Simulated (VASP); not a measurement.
Write the native input for VASP 6.6.1 that does the following.

| Item | Value |
| --- | --- |
| Task | single point |
| Functional | PBEsol |
| Potentials or basis | VASP PAW PBE potentials, release 64 (V_sv) |
| Cutoff | 500 eV |
| k mesh | 7 × 7 × 7 |
| Occupations | fermi-dirac, width 0.15 eV |
| Spin | non-collinear spin, typed start, spin-orbit coupling |
| Starting moments | [[1.061, 1.061, 0.0]] μB |
| Dipole correction | no |
| Further INCAR settings | ALGO = Normal; EDIFF = 1e-06; NBANDS = 24 |

The structure of V lies in POSCAR:

```
V
1.0
   -1.5143500000      1.5143500000      1.5143500000
    1.5143500000     -1.5143500000      1.5143500000
    1.5143500000      1.5143500000     -1.5143500000
V
1
Direct
    0.0000000000      0.0000000000      0.0000000000
```

The input as run:

INCAR

```
ALGO = Normal
EDIFF = 1E-6
ENCUT = 500
GGA = PS
GGA_COMPAT = F
ISIF = 2
ISMEAR = -1
LASPH = T
LCHARG = T
LMAXMIX = 4
LORBIT = 11
LORBMOM = T
LREAL = F
LSORBIT = T
LVHAR = T
LWAVE = F
MAGMOM = 1.061 1.061 0
NBANDS = 24
NELM = 200
PREC = Accurate
SIGMA = 0.15
```

KPOINTS

```
k-points
0
Gamma
  7 7 7
```

Potentials or basis: VASP PAW PBE potentials, release 64 (V_sv).

Launch:

```sh
$ cat potpaw_PBE.64/V_sv/POTCAR > POTCAR
$ mpirun -np 1 vasp_ncl > vasp.out
```

It gave:

```
Pressure                                              : -11.1 GPa
Net moment                                            : 0.00 μB per cell
Valence electrons inside the program's atomic spheres : V 11.61
```

Caveat: the k points lie up to 0.42 Å⁻¹ apart; the PAW data sets were made with another functional, which shifts forces and pressure a little.

It took 75 s on 1 thread of Intel(R) Xeon(R) Processor (Emerald Rapids) (shared host), peak memory 0.18 GiB.
